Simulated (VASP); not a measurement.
# BN (F-43m) in VASP: a series of runs, part 2 of 3

VASP 6.6.1. Earlier steps stand in the parts before.

**3. Elastic constants, PBE**

This run uses another cell than the first one, of 5.49 Å³/atom, 0.904 times its volume.

Contents of INCAR:

```
SYSTEM = BN
PREC     = Accurate       ! precision mode
ENCUT    = 600            ! plane-wave cutoff, eV
EDIFF    = 1E-8           ! SCF threshold, eV
ISMEAR   = 0              ! smearing method
SIGMA    = 0.01           ! smearing width, eV
LREAL    = .FALSE.        ! projectors in reciprocal space
LASPH    = .TRUE.         ! aspherical terms in the spheres
NELM     = 100            ! most SCF steps
ALGO     = Normal         ! electronic algorithm
ISIF     = 3              ! what is computed and relaxed
LWAVE    = .FALSE.        ! write WAVECAR
LCHARG   = .FALSE.        ! write CHGCAR
GGA      = PE             ! functional
NBANDS   = 11             ! bands
IBRION   = 6              ! ionic algorithm
NFREE    = 2            
POTIM    = 0.015          ! step
NSW      = 1              ! ionic steps
```

Contents of KPOINTS:

```
regular mesh
0
G
  12 12 12
  0 0 0
```

Contents of POSCAR:

```
BN
1.0
    0.0000000000      1.7639667607      1.7639667607
    1.7639667607      0.0000000000      1.7639667607
    1.7639667607      1.7639667607      0.0000000000
B N
1 1
Direct
    0.0000000000      0.0000000000      0.0000000000
    0.7500000000      0.7500000000      0.7500000000
```

Potentials or basis: VASP PAW PBE potentials, release 64 (B, N).

The run is started by

```console
cat potpaw_PBE.64/B/POTCAR potpaw_PBE.64/N/POTCAR > POTCAR
mpirun -np 1 vasp_std > vasp.out
```

OUTCAR:

```text
SYSTEM = BN
   PREC = Accurate
   ENCUT = 600
   EDIFF = 1E-8
   ISMEAR = 0
   LREAL = .FALSE.
   LASPH = .TRUE.
   NELM = 100
   ISIF = 3
   GGA = PE
   IBRION = 6
   NFREE = 2
   POTIM = 0.015
   NSW = 1

 ion  position               nearest neighbor table
   1  0.000  0.000  0.000-   2 1.53   2 1.53   2 1.53   2 1.53
   2  0.750  0.750  0.750-   1 1.53   1 1.53   1 1.53   1 1.53

  LATTYP: Found a face centered cubic cell.
 ALAT       =     3.5279335214

  Lattice vectors:

 A1 = (   0.0000000000,   1.7639667607,   1.7639667607)
 A2 = (   1.7639667607,   0.0000000000,   1.7639667607)
 A3 = (   1.7639667607,   1.7639667607,   0.0000000000)

Analysis of symmetry for initial positions (statically):
=====================================================================
 Subroutine PRICEL returns:
 Original cell was already a primitive cell.

 Routine SETGRP: Setting up the symmetry group for a
 face centered cubic supercell.

 Subroutine GETGRP returns: Found 24 space group operations
 (whereof 24 operations were pure point group operations)
 out of a pool of 48 trial point group operations.

The static configuration has the point symmetry T_d .

Analysis of symmetry for dynamics (positions and initial velocities):
[... 702 lines left out ...]
  -------------------------------------------------------------------------------------
  Total        2.4138834      2.4179336      2.4179336      0.0000000     -0.0855373      0.0000000
  in kB      352.3105835    352.9017161    352.9017161      0.0000000    -12.4843171      0.0000000
  external PRESSURE =     352.7046719 kB  Pullay stress =       0.0000000 kB
[... 17 lines left out ...]
  FREE ENERGIE OF THE ION-ELECTRON SYSTEM (eV)
  ---------------------------------------------------
  free  energy   TOTEN  =       -17.3527355556 eV

  energy  without entropy=      -17.3527355556  energy(sigma->0) =      -17.35273556

 INTERNAL STRAIN TENSORS FROM STRAINED CELLS
 ============================================

 INTERNAL STRAIN TENSOR FOR ION    1 for displacements in x,y,z  (eV/Angst):
          X           Y           Z          XY          YZ          ZX
  --------------------------------------------------------------------------------
  x    -0.00000     0.00000    -0.00000    -0.00000    -5.70290     0.00000
  y    -0.00000    -0.00000    -0.00000     0.00000     0.00000    -5.70322
  z    -0.00000     0.00000     0.00000    -5.70271    -0.00000     0.00000

 INTERNAL STRAIN TENSORS FROM DISPLACED ATOMS
 ============================================

 INTERNAL STRAIN TENSOR FOR ION    1 for displacements in x,y,z  (eV/Angst):
          X           Y           Z          XY          YZ          ZX
  --------------------------------------------------------------------------------
  x    -0.00000     0.00000     0.00000     0.00000    -5.70118     0.00000
  y     0.00000     0.00000     0.00000     0.00000     0.00000    -5.70118
  z     0.00000     0.00000    -0.00000    -5.70118     0.00000     0.00000

 INTERNAL STRAIN TENSOR FOR ION    2 for displacements in x,y,z  (eV/Angst):
          X           Y           Z          XY          YZ          ZX
  --------------------------------------------------------------------------------
  x     0.00000     0.00000     0.00000     0.00000     5.70278     0.00000
  y     0.00000     0.00000     0.00000     0.00000     0.00000     5.70278
  z     0.00000     0.00000     0.00000     5.70278     0.00000     0.00000

 Eigenvectors and eigenvalues of the dynamical matrix
 ----------------------------------------------------

   1 f  =   34.026362 THz   213.793937 2PiTHz 1134.997260 cm-1   140.721662 meV
             X         Y         Z           dx          dy          dz
      0.000000  0.000000  0.000000    -0.751221    0.000000   -0.000000
      2.645950  2.645950  2.645950     0.660050    0.000000   -0.000000
[... 21 lines left out ...]
   6 f/i=    0.001725 THz     0.010839 2PiTHz    0.057543 cm-1     0.007134 meV
             X         Y         Z           dx          dy          dz
      0.000000  0.000000  0.000000     0.000000   -0.324397   -0.574833
      2.645950  2.645950  2.645950    -0.000000   -0.369206   -0.654233

--------------------------------------------------------------------------------------------------------

 ELASTIC MODULI CONTR FROM IONIC RELAXATION (kBar)
 Direction    XX          YY          ZZ          XY          YZ          ZX
 --------------------------------------------------------------------------------
 XX          -0.0000      0.0000     -0.0000     -0.0000     -0.0000     -0.0000
 YY           0.0000     -0.0000     -0.0000     -0.0000      0.0000      0.0000
 ZZ          -0.0000     -0.0000     -0.0000     -0.0000     -0.0000      0.0000
 XY          -0.0000     -0.0000     -0.0000   -164.2003     -0.0000      0.0000
 YZ          -0.0000      0.0000     -0.0000     -0.0000   -164.2003     -0.0000
 ZX          -0.0000      0.0000      0.0000      0.0000     -0.0000   -164.2003
 --------------------------------------------------------------------------------

 TOTAL ELASTIC MODULI (kBar)
 Direction    XX          YY          ZZ          XY          YZ          ZX
 --------------------------------------------------------------------------------
 XX        8993.2832   2431.1670   2431.1670     -0.0000      0.0000     -0.0000
 YY        2431.1670   8993.2832   2431.1670     -0.0000      0.0000     -0.0000
 ZZ        2431.1670   2431.1670   8993.2832      0.0000     -0.0000      0.0000
 XY          -0.0000     -0.0000      0.0000   5322.1902     -0.0000      0.0000
 YZ           0.0000      0.0000     -0.0000     -0.0000   5322.1902     -0.0000
 ZX          -0.0000     -0.0000      0.0000      0.0000     -0.0000   5322.1902
 --------------------------------------------------------------------------------
```

Run time: 4.1 min. Hardware: 1 thread of Intel Xeon Platinum 8488C (Sapphire Rapids), shared host; peak memory 0.24 GiB.

What came out:

```yaml
Elastic_constants_C11_C12_C44: 935, 278, 532 GPa
Voigt_bulk_modulus: 497 GPa
Highest_phonon_frequency_at_Γ_LO-TO_splitting_left_out: 1135 cm⁻¹
```

Phonon frequencies in cm⁻¹ (negative: imaginary):
| q point | frequencies |
| --- | --- |
| (0.000, 0.000, 0.000) | 0 0 0 1135 1135 1135 |

Elastic tensor in Voigt notation (GPa, in the Cartesian axes of the cell as first typed):
```
935 278 278   0   0   0
278 935 278   0   0   0
278 278 935   0   0   0
  0   0   0 532   0   0
  0   0   0   0 532   0
  0   0   0   0   0 532
```

Clamped-ion elastic tensor (GPa):
```
935 278 278   0   0   0
278 935 278   0   0   0
278 278 935   0   0   0
  0   0   0 549   0   0
  0   0   0   0 549   0
  0   0   0   0   0 549
```

On the elastic constants: the cell is under a pressure of 35.2 GPa, the mean of the first three numbers on the first "in kB" line of OUTCAR. That line isn't among those quoted here. By convention, VASP's IBRION = 6 tables give the curvature of the energy in logarithmic strain, while the moduli and stability follow from the slopes of stress against strain. In a stressed cell the two differ by the pressure in the nine constants of the upper-left block (C11, C12, …, C33). So 35.2 GPa was added to those nine, and the others, such as C44, are unchanged. That makes C11 935 GPa in place of 899, and the Voigt bulk modulus 497 GPa in place of 462. The table in the OUTCAR excerpt is as VASP printed it.

Caveat: the cell is under stress, which shifts elastic constants.

**4. Vibrations by perturbation theory, PBE**

This run uses another cell than the first one, of 6.00 Å³/atom, 0.988 times its volume.

Contents of INCAR:

```
SYSTEM = BN
ALGO     = Normal         ! electronic algorithm
EDIFF    = 1E-8           ! SCF threshold, eV
ENCUT    = 520            ! plane-wave cutoff, eV
GGA      = PE             ! functional
IBRION   = 8              ! ionic algorithm
ISIF     = 2              ! what is computed and relaxed
ISMEAR   = 0              ! smearing method
LASPH    = .TRUE.         ! aspherical terms in the spheres
LCHARG   = .FALSE.        ! write CHGCAR
LEPSILON = .TRUE.         ! dielectric tensor by DFPT
LREAL    = .FALSE.        ! projectors in reciprocal space
LWAVE    = .FALSE.        ! write WAVECAR
NELM     = 60             ! most SCF steps
NSW      = 1              ! ionic steps
PREC     = Accurate       ! precision mode
SIGMA    = 0.01           ! smearing width, eV
```

Contents of KPOINTS:

```
k-points
0
G
  12 12 12
  0 0 0
```

Contents of POSCAR:

```
BN
1.0
    0.0000000000      1.8172984451      1.8172984451
    1.8172984451      0.0000000000      1.8172984451
    1.8172984451      1.8172984451      0.0000000000
B N
1 1
Direct
    0.0000000000      0.0000000000      0.0000000000
    0.7500000000      0.7500000000      0.7500000000
```

Potentials or basis: VASP PAW PBE potentials, release 64 (B, N).

The run is started by

```console
cat potpaw_PBE.64/B/POTCAR potpaw_PBE.64/N/POTCAR > POTCAR
mpirun -np 1 vasp_std > vasp.out
```

OUTCAR:

```text
SYSTEM = BN
   EDIFF = 1E-8
   ENCUT = 520
   GGA = PE
   IBRION = 8
   ISIF = 2
   ISMEAR = 0
   LASPH = .TRUE.
   LEPSILON = .TRUE.
   LREAL = .FALSE.
   NELM = 60
   NSW = 1
   PREC = Accurate

 ion  position               nearest neighbor table
   1  0.000  0.000  0.000-   2 1.57   2 1.57   2 1.57   2 1.57
   2  0.750  0.750  0.750-   1 1.57   1 1.57   1 1.57   1 1.57
[... 594 lines left out ...]
      0.000000  0.000000  0.000000     0.000000    0.751205    0.000000
      2.725948  2.725948  2.725948     0.000000   -0.660069    0.000000
[... 21 lines left out ...]
   6 f/i=    0.000792 THz     0.004979 2PiTHz    0.026430 cm-1     0.003277 meV
             X         Y         Z           dx          dy          dz
      0.000000  0.000000  0.000000     0.000000    0.000000   -0.660069
      2.725948  2.725948  2.725948     0.000000    0.000000   -0.751205

--------------------------------------------------------------------------------------------------------

 MACROSCOPIC STATIC DIELECTRIC TENSOR IONIC CONTRIBUTION
 ------------------------------------------------------
           2.373541    -0.000000    -0.000000
          -0.000000     2.373541    -0.000000
          -0.000000    -0.000000     2.373541
 ------------------------------------------------------

 ELASTIC MODULI CONTR FROM IONIC RELAXATION (kBar)
 Direction    XX          YY          ZZ          XY          YZ          ZX
 --------------------------------------------------------------------------------
 XX          -0.0000      0.0000      0.0000      0.0000     -0.0000     -0.0000
 YY           0.0000     -0.0000      0.0000      0.0000      0.0000      0.0000
 ZZ           0.0000      0.0000     -0.0000     -0.0000      0.0000     -0.0000
 XY           0.0000      0.0000     -0.0000     -5.5454      0.0000      0.0000
 YZ          -0.0000      0.0000      0.0000      0.0000     -5.5454     -0.0000
 ZX          -0.0000      0.0000     -0.0000      0.0000     -0.0000     -5.5454
 --------------------------------------------------------------------------------

 PIEZOELECTRIC TENSOR IONIC CONTR  for field in x, y, z        (C/m^2)
          XX          YY          ZZ          XY          YZ          ZX
  --------------------------------------------------------------------------------
  x    -0.00000     0.00000     0.00000     0.00000    -0.10795     0.00000
  y    -0.00000     0.00000    -0.00000     0.00000     0.00000    -0.10795
  z     0.00000     0.00000    -0.00000    -0.10795     0.00000     0.00000
```

OSZICAR:

```text
N       E                     dE             d eps       ncg     rms          rms(c)
DAV:   1     0.857523965281E+01    0.85752E+01   -0.52846E+03  1216   0.997E+02
DAV:   2    -0.181886303349E+02   -0.26764E+02   -0.25970E+02  1576   0.170E+02
DAV:   3    -0.183905175333E+02   -0.20189E+00   -0.20189E+00  1360   0.187E+01
DAV:   4    -0.183907206791E+02   -0.20315E-03   -0.20315E-03  1560   0.497E-01
[... 139 lines left out ...]
RMM:   7    -0.230573724058E+00    0.54949E-05   -0.59974E-08  7368   0.924E-04    0.679E-05
RMM:   8    -0.230574213792E+00   -0.48973E-06   -0.11260E-08  6751   0.100E-04    0.324E-05
RMM:   9    -0.230574106768E+00    0.10702E-06    0.12214E-09  7599   0.595E-05    0.247E-06
RMM:  10    -0.230574101353E+00    0.54154E-08    0.46614E-10  6803   0.402E-06    0.993E-07
 Linear response finished
```

It took 4.1 min on 1 thread of Intel Xeon 8259CL, shared host; peak memory 0.19 GiB.

Results:

| Item | Value |
| --- | --- |
| Electronic dielectric tensor (diagonal) | 4.62 |
| Born charges (mean of the diagonal) | B +1.92; N -1.92 e |
| Highest phonon frequency at Γ, LO-TO splitting left out | 1019 cm⁻¹ |

Phonon frequencies in cm⁻¹ (negative: imaginary):
| q point | frequencies |
| --- | --- |
| (0.000, 0.000, 0.000) | 0 0 0 1019 1019 1019 |

Electronic dielectric tensor:
```
4.62 0.00 0.00
0.00 4.62 0.00
0.00 0.00 4.62
```

Born effective charge tensors (e):
atom 1, B
```
1.92 0.00 0.00
0.00 1.92 0.00
0.00 0.00 1.92
```
atom 2, N
```
-1.92  0.00  0.00
 0.00 -1.92  0.00
 0.00  0.00 -1.92
```

Caveat: the cell wasn't relaxed at this level first, which shifts response properties.

(Part 2 of 3 ends here.)
